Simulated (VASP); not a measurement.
# BeS: single point with HSE06

BeS:

```
Be S
1.0
    -0.09056    2.44501    2.44501
     2.44501   -0.09056    2.44501
     2.44501    2.44501   -0.09056
Be S
1 1
Direct
  0.99855 0.99855 0.99855
  0.25145 0.25145 0.25145
```

This cell differs from its parent crystal: epitaxial 111 strain +4.2%.

```yaml
Program: VASP 6.6.1
Task: single point
Functional: HSE06
Potentials_or_basis: VASP PAW PBE potentials, release 64 (Be, S)
Cutoff: 520 eV
k_mesh: 6 × 6 × 6
Occupations: gaussian, width 0.01 eV
Spin: no spin polarisation
```

| Quantity | Value |
| --- | --- |
| Pressure | -6.5 GPa |
| Largest force | 0.005 eV/Å |
| Band gap on the k mesh | 3.99 eV (least direct gap 5.93 eV) |

Forces in eV/Å, atoms in the order of the input:
```
Be  -0.003 -0.003 -0.003
S    0.003  0.003  0.003
```

Stress tensor (GPa, compression positive):
```
-6.50  2.74  2.74
 2.74 -6.50  2.74
 2.74  2.74 -6.50
```

Levels at points of the mesh, in eV from the valence-band top:
```csv
k point,band 2,band 3,band 4,band 5,band 6,band 7
"(0.00, 0.00, 0.00)",-0.27,-0.27,0.00,5.93,6.46,6.46
"(0.50, 0.00, 0.00)",-6.02,-1.13,-1.06,6.24,7.45,7.94
"(0.50, 0.50, 0.00)",-5.31,-2.99,-2.54,3.99,5.88,13.40
"(0.50, 0.50, 0.50)",-5.98,-1.46,-1.46,5.70,7.33,7.33
```

Run time: 16 min on 1 thread of AMD EPYC 7R43 64-Core Processor (Zen 3), on a shared host, peak memory 0.23 GiB.

Caveat: the cell differs from its parent crystal (epitaxial 111 strain +4.2%); the cell stands under tension; the PAW data sets were made with another functional, which shifts forces and pressure a little. A k mesh can miss the band edges.
